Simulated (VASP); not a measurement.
# Si6Sn in VASP: notebook

Runs on Si6Sn. Level: PBE. Tasks: relaxation of cell and atoms, single point.

All numbers are computed with VASP 6.6.1; they aren't measurements. Logs are shortened: lines on timing, memory, paths and dates and some standing lists are left out, and cuts for length are marked.

## Step 1: The cell of the first run

It takes space group Fm-3m (No. 225, cubic). The conventional cell has a = 7.885 Å, b = 7.885 Å, c = 7.885 Å, α = 90.00°, β = 90.00°, γ = 90.00°. Within 3.7 Å of Si (site symmetry mmm) lie 8 Si at 2.79 Å and 2 Sn at 2.79 Å. Within 3.7 Å of Sn (site symmetry m-3m) lie 12 Si at 2.79 Å.

The cell was generated, and may not be a known phase.

## Step 2: Relaxation of cell and atoms, PBE

INCAR reads:

```
PREC = Accurate
ENCUT = 500
EDIFF = 1E-7
ISMEAR = 0
SIGMA = 0.2
LREAL = False
LASPH = True
NELM = 120
ALGO = Normal
ISIF = 3
LWAVE = False
LCHARG = False
GGA = PE
IBRION = 2
NSW = 36
EDIFFG = -0.08
GGA_COMPAT = False
NELMIN = 4
```

KPOINTS reads:

```
Automatic mesh
0
Gamma
  4 4 4
```

POSCAR reads:

```
Si6Sn
1.0
    0.0000000000      3.9426136900      3.9426136900
    3.9426136900      0.0000000000      3.9426136900
    3.9426136900      3.9426136900      0.0000000000
Si Sn
6 1
Direct
    0.5000000000      0.0000000000      0.0000000000
    0.0000000000      0.5000000000      0.5000000000
    0.0000000000      0.5000000000      0.0000000000
    0.5000000000      0.0000000000      0.5000000000
    0.0000000000      0.0000000000      0.5000000000
    0.5000000000      0.5000000000      0.0000000000
    0.5000000000      0.5000000000      0.5000000000
```

Potentials or basis: VASP PAW PBE potentials, release 64 (Si, Sn_d).

Launch:

```console
$ cat potpaw_PBE.64/Si/POTCAR potpaw_PBE.64/Sn_d/POTCAR > POTCAR
$ mpirun -np 1 vasp_std > vasp.out
```

OUTCAR:

```text
PREC = Accurate
   ENCUT = 500
   EDIFF = 1E-7
   ISMEAR = 0
   LREAL = False
   LASPH = True
   NELM = 120
   ISIF = 3
   GGA = PE
   IBRION = 2
   NSW = 36
   EDIFFG = -0.08
   NELMIN = 4

 ion  position               nearest neighbor table
   1  0.500  0.000  0.000-   4 2.79   6 2.79   4 2.79   5 2.79   7 2.79   3 2.79   6 2.79   7 2.79
                             3 2.79   5 2.79
   2  0.000  0.500  0.500-   3 2.79   5 2.79   7 2.79   3 2.79   6 2.79   4 2.79   5 2.79   4 2.79
                             6 2.79   7 2.79
   3  0.000  0.500  0.000-   2 2.79   6 2.79   2 2.79   5 2.79   7 2.79   1 2.79   5 2.79   1 2.79
                             6 2.79   7 2.79
   4  0.500  0.000  0.500-   1 2.79   5 2.79   7 2.79   1 2.79   6 2.79   2 2.79   6 2.79   7 2.79
                             2 2.79   5 2.79
   5  0.000  0.000  0.500-   2 2.79   4 2.79   1 2.79   3 2.79   2 2.79   3 2.79   7 2.79   1 2.79
                             4 2.79   7 2.79
   6  0.500  0.500  0.000-   1 2.79   3 2.79   7 2.79   2 2.79   4 2.79   7 2.79   1 2.79   4 2.79
                             2 2.79   3 2.79
   7  0.500  0.500  0.500-   2 2.79   4 2.79   6 2.79   1 2.79   3 2.79   6 2.79   1 2.79   4 2.79
                             5 2.79   2 2.79   3 2.79   5 2.79

  LATTYP: Found a face centered cubic cell.
 ALAT       =     7.8852273800

  Lattice vectors:

 A1 = (   0.0000000000,   3.9426136900,   3.9426136900)
 A2 = (   3.9426136900,   0.0000000000,   3.9426136900)
 A3 = (   3.9426136900,   3.9426136900,   0.0000000000)

Analysis of symmetry for initial positions (statically):
=====================================================================
 Subroutine PRICEL returns:
 Original cell was already a primitive cell.

 Routine SETGRP: Setting up the symmetry group for a
 face centered cubic supercell.

 Subroutine GETGRP returns: Found 48 space group operations
 (whereof 48 operations were pure point group operations)
 out of a pool of 48 trial point group operations.

The static configuration has the point symmetry O_h .

Analysis of symmetry for dynamics (positions and initial velocities):
=====================================================================
 Subroutine PRICEL returns:
 Original cell was already a primitive cell.

 Routine SETGRP: Setting up the symmetry group for a
 face centered cubic supercell.

 Subroutine GETGRP returns: Found 48 space group operations
 (whereof 48 operations were pure point group operations)
 out of a pool of 48 trial point group operations.

The dynamic configuration has the point symmetry O_h .

 Subroutine INISYM returns: Found 48 space group operations
 (whereof 48 operations are pure point group operations),
 and found     1 'primitive' translations

----------------------------------------------------------------------------------------
[... 83 lines left out ...]
   LASPH  =      T    aspherical Exc in radial PAW
   ENCUT  =  500.0 eV  36.75 Ry    6.06 a.u.  10.17 10.17 10.17*2*pi/ulx,y,z
   NELM   =    120;   NELMIN=  4; NELMDL= -5     # of ELM steps
   EDIFF  = 0.1E-06   stopping-criterion for ELM
   LREAL  =      F    real-space projection
   EDIFFG = -.8E-01   stopping-criterion for IOM
   NSW    =     36    number of steps for IOM
   IBRION =      2    ionic relax: 0-MD 1-quasi-New 2-CG
   NFREE  =      1    steps in history (QN), initial steepest desc. (CG)
   ISIF   =      3    stress and relaxation
   ISYM   =      2    0-nonsym 1-usesym 2-fastsym
   POTIM  = 0.5000    time-step for ionic-motion
   TEBEG  =    0.0;   TEEND  =   0.0 temperature during run
   PSTRESS=    0.0 pullay stress
   NELECT =      38.0000    total number of electrons
   NUPDOWN=      -1.0000    fix difference up-down
   EMIN   =  10.00;   EMAX   =-10.00  energy-range for DOS
   EFERMI =   0.00;   METHOD = LEGACY
   ISMEAR =     0;   SIGMA  =   0.20  broadening in eV -4-tet -1-fermi 0-gaus
   EFERMI_NEDOS =   21; number of points for ismear=-14 and -15
   IALGO  =     38    algorithm
   IMIX   =      4    mixing-type and parameters
     AMIX     =   0.40;   BMIX     =  1.00
     AMIX_MAG =   1.60;   BMIX_MAG =  1.00
  volume/ion in A,a.u.               =      17.51       118.16
  Fermi-wavevector in a.u.,A,eV,Ry     =   1.108005  2.093826 16.703540  1.227676
  Thomas-Fermi vector in A             =   2.244527
   LORBIT       =      0    0 simple, 1 ext, 2 COOP (PROOUT), +10 PAW based schemes
   GGA     = PE    functional components
   LHFCALC =     F    Hartree Fock is set to
   AEXX    =    0.0000 exact exchange contribution
   IVDW    =     0    specifies the selected vdW correction
   LEPSILON=     F    determine dielectric tensor
   LRPA    =     F    only Hartree local field effects (RPA)
 conjugate gradient relaxation of ions
 non-spin polarized calculation
 Gauss-broadening in eV      SIGMA  =   0.20
  energy-cutoff  :      500.00
  volume of cell :      122.57
 maximum number of plane-waves:      3138
 NGX is ok and might be reduce to    42

--------------------------------------- Ionic step        1  -------------------------------------------

 number of electron      38.0000004 magnetization

 Free energy of the ion-electron system (eV)
  ---------------------------------------------------
  ext. energy  EPLUGINS =         0.00000000
  ---------------------------------------------------
  free energy    TOTEN  =       -31.71901827 eV

  energy without entropy =      -31.67300304  energy(sigma->0) =      -31.69601065

------------------------ aborting loop because EDIFF is reached ----------------------------------------

  FORCE on cell =-STRESS in cart. coord.  units (eV):
  Direction    XX          YY          ZZ          XY          YZ          ZX
  --------------------------------------------------------------------------------------
  -------------------------------------------------------------------------------------
  Total        2.7341213      2.7341213      2.7341213     -0.0000000      0.0000000     -0.0000000
  in kB       35.7392710     35.7392710     35.7392710     -0.0000000      0.0000000     -0.0000000
  external PRESSURE =      35.7392710 kB  Pullay stress =       0.0000000 kB
[... 69 lines left out ...]
--------------------------------------- Ionic step        3  -------------------------------------------

 number of electron      37.9999992 magnetization

 Free energy of the ion-electron system (eV)
  ---------------------------------------------------
  ext. energy  EPLUGINS =         0.00000000
  ---------------------------------------------------
  free energy    TOTEN  =       -31.77737458 eV

  energy without entropy =      -31.72845129  energy(sigma->0) =      -31.75291294

 E-fermi :   7.9936     XC(G=0): -10.4190

 val. band max:        7.8339238659   @ k =   0.5000   0.5000   0.0000
 cond. band min:       8.0550844390   @ k =  -0.2500   0.2500   0.0000
 fundamental gap:      0.2211605731
 Fermi energy:         7.9936445557

 k-point     1 :       0.0000    0.0000    0.0000
  band No.  band energies     occupation
      1     -13.6141      2.00000
      2     -13.6141      2.00000
      3     -13.6141      2.00000
      4     -13.5861      2.00000
      5     -13.5861      2.00000
      6      -5.0339      2.00000
[... 231 lines left out ...]
  FREE ENERGIE OF THE ION-ELECTRON SYSTEM (eV)
  ---------------------------------------------------
  free  energy   TOTEN  =       -31.7773745826 eV

  energy  without entropy=      -31.7284512918  energy(sigma->0) =      -31.75291294

 reached required accuracy - stopping structural energy minimisation
```

OSZICAR:

```text
N       E                     dE             d eps       ncg     rms          rms(c)
DAV:   1     0.226190517167E+03    0.22619E+03   -0.16543E+04   368   0.167E+03
DAV:   2    -0.257142590175E+01   -0.22876E+03   -0.22469E+03   368   0.366E+02
DAV:   3    -0.305330489329E+02   -0.27962E+02   -0.27331E+02   468   0.111E+02
[... 28 lines left out ...]
DAV:   5    -0.317773737767E+02    0.18454E-04   -0.67768E-05   462   0.678E-02    0.127E-02
DAV:   6    -0.317773739657E+02   -0.18894E-06   -0.94569E-06   480   0.390E-02    0.722E-03
DAV:   7    -0.317773748854E+02   -0.91969E-06   -0.70442E-07   449   0.697E-03    0.807E-04
DAV:   8    -0.317773745762E+02    0.30919E-06   -0.88908E-08   240   0.302E-03    0.375E-04
DAV:   9    -0.317773745826E+02   -0.63760E-08   -0.27147E-08   240   0.231E-03
   3 F= -.31777375E+02 E0= -.31752913E+02  d E =-.583563E-01
```

CONTCAR:

```text
Si6Sn
   1.00000000000000
     0.0000000000000000    4.0001552602264390    4.0001552602264390
     4.0001552602264390    0.0000000000000000    4.0001552602264390
     4.0001552602264390    4.0001552602264390   -0.0000000000000000
  Si              Sn
     6     1
Direct
     0.5000000000000000    0.0000000000000000    0.0000000000000000
     0.0000000000000000    0.5000000000000000    0.5000000000000000
     0.0000000000000000    0.5000000000000000    0.0000000000000000
     0.5000000000000000    0.0000000000000000    0.5000000000000000
     0.0000000000000000    0.0000000000000000    0.5000000000000000
     0.5000000000000000    0.5000000000000000    0.0000000000000000
     0.5000000000000000    0.5000000000000000    0.5000000000000000

  0.00000000E+00  0.00000000E+00  0.00000000E+00
  0.00000000E+00  0.00000000E+00  0.00000000E+00
  0.00000000E+00  0.00000000E+00  0.00000000E+00
  0.00000000E+00  0.00000000E+00  0.00000000E+00
  0.00000000E+00  0.00000000E+00  0.00000000E+00
  0.00000000E+00  0.00000000E+00  0.00000000E+00
  0.00000000E+00  0.00000000E+00  0.00000000E+00
```

Run time: 59 s. Hardware: 1 thread of Intel Xeon 8481C, shared host; peak memory 0.27 GiB.

Results:

| Quantity | Value |
| --- | --- |
| Free energy | -31.7774 eV |
| Relaxed volume | 18.29 Å³/atom |
| Relaxed cell | a = 5.657 Å, b = 5.657 Å, c = 5.657 Å, α = 60.00°, β = 60.00°, γ = 60.00° |
| Space group after relaxing (to 0.1 Å) | Fm-3m (No. 225) |
| Energy gained by relaxing | 8.3 meV/atom |
| Ionic steps | 3 |
| Pressure after relaxing | 0.0 GPa |
| Band gap on the k mesh | zero (bands 19 and 20 overlap by 0.26 eV) |

The path:
```
step  energy change (eV)  largest force (eV/Å)  pressure (GPa)  volume (Å³)
   1              0.0000                0.0000            3.57       122.57
   2             -0.0538                0.0000           -0.90       129.63
   3             -0.0584                0.0000            0.01       128.01
```

Final structure:
```xyz
7
Lattice="0.0000 4.0002 4.0002 4.0002 0.0000 4.0002 4.0002 4.0002 0.0000" Properties=species:S:1:pos:R:3 pbc="T T T"
Si    0.0000    2.0001    2.0001
Si    4.0002    2.0001    2.0001
Si    2.0001    0.0000    2.0001
Si    2.0001    4.0002    2.0001
Si    2.0001    2.0001    0.0000
Si    2.0001    2.0001    4.0002
Sn    4.0002    4.0002    4.0002
```

Levels at points of the mesh, in eV from the Fermi level:
| k point | band 15 | band 16 | band 17 | band 18 | band 19 | band 20 | band 21 | band 22 | band 23 |
| --- | --- | --- | --- | --- | --- | --- | --- | --- | --- |
| (0.00, 0.00, 0.00) | -3.93 | -3.93 | -3.31 | -3.31 | -3.31 | 1.69 | 3.08 | 3.08 | 3.08 |
| (0.50, 0.00, 0.00) | -2.48 | -1.86 | -1.51 | -1.51 | -0.62 | 1.89 | 1.89 | 1.90 | 1.90 |
| (0.50, 0.50, 0.00) | -1.47 | -1.47 | -0.65 | -0.41 | -0.40 | -0.16 | 0.25 | 0.31 | 0.31 |

Caveat: the highest band is partly filled, so the run has too few bands; semilocal functionals underestimate gaps, and a narrow one can read as zero; spin-orbit coupling is left out, which moves the levels of the heavy elements.

## Step 3: Single point, PBE

This run uses another cell than the first one, of 28.68 Å³/atom.

INCAR reads:

```
SYSTEM = Si6Sn
  PREC = Accurate
  ENCUT = 500
  EDIFF = 1E-6
  ISMEAR = 0
  SIGMA = 0.2
  LREAL = .FALSE.
  LASPH = .TRUE.
  NELM = 120
  ALGO = Normal
  ISIF = 2
  LWAVE = .FALSE.
  LCHARG = .FALSE.
  GGA = PE
  NBANDS = 28
  GGA_COMPAT = .FALSE.
```

KPOINTS reads:

```
regular mesh
0
G
  4 4 4
  0 0 0
```

POSCAR reads:

```
Si6Sn
1.0
   -3.2970421275      3.2970421275      4.6170340263
    3.2970421275     -3.2970421275      4.6170340263
    3.2970421275      3.2970421275     -4.6170340263
Si Sn
6 1
Direct
    0.1870942855      0.1870942855      0.3741885709
    0.8129057145      0.8129057145      0.6258114291
    0.1870942855      0.8129057145      0.0000000000
    0.8129057145      0.1870942855      0.0000000000
    0.8127134856      0.8127134856      0.0000000000
    0.1872865144      0.1872865144      0.0000000000
    0.5000000000      0.5000000000      0.0000000000
```

Potentials or basis: VASP PAW PBE potentials, release 64 (Si, Sn_d).

Launch:

```console
$ cat potpaw_PBE.64/Si/POTCAR potpaw_PBE.64/Sn_d/POTCAR > POTCAR
$ mpirun -np 1 vasp_std > vasp.out
```

It took 56 s on 1 thread of Intel Xeon 8481C, shared host; peak memory 0.35 GiB.

It converged, with:

```yaml
Free_energy: -32.1314 eV
Pressure: -0.1 GPa
Largest_force: 0.038 eV/Å
Band_gap_on_the_k_mesh: zero (bands 19 and 20 overlap by 0.05 eV)
```

Forces on the atoms (eV/Å):
```
Si   0.007  0.007  0.000
Si  -0.007 -0.007  0.000
Si  -0.007  0.007  0.000
Si   0.007 -0.007  0.000
Si   0.000  0.000 -0.038
Si   0.000  0.000  0.038
Sn   0.000  0.000  0.000
```

Stress tensor (GPa, compression positive):
```
-0.32  0.00  0.00
 0.00 -0.32  0.00
 0.00  0.00  0.33
```

Levels at points of the mesh, in eV from the Fermi level:
```
           k point  band 17  band 18  band 19  band 20  band 21  band 22
(0.00, 0.00, 0.00)    -3.62    -3.61    -2.29     1.64     1.64     1.64
(0.50, 0.00, 0.00)    -1.14    -1.08    -0.06    -0.05     0.46     0.53
(0.50, 0.50, 0.00)    -2.92    -2.91    -2.68     0.38     0.67     0.69
(0.50, 0.50, 0.50)    -2.92    -2.91    -2.71     0.33     0.72     0.72
```

Caveat: semilocal functionals underestimate gaps, and a narrow one can read as zero; spin-orbit coupling is left out, which moves the levels of the heavy elements.

The gap in the log of VASP goes by the Fermi energy; the results here count the filled bands.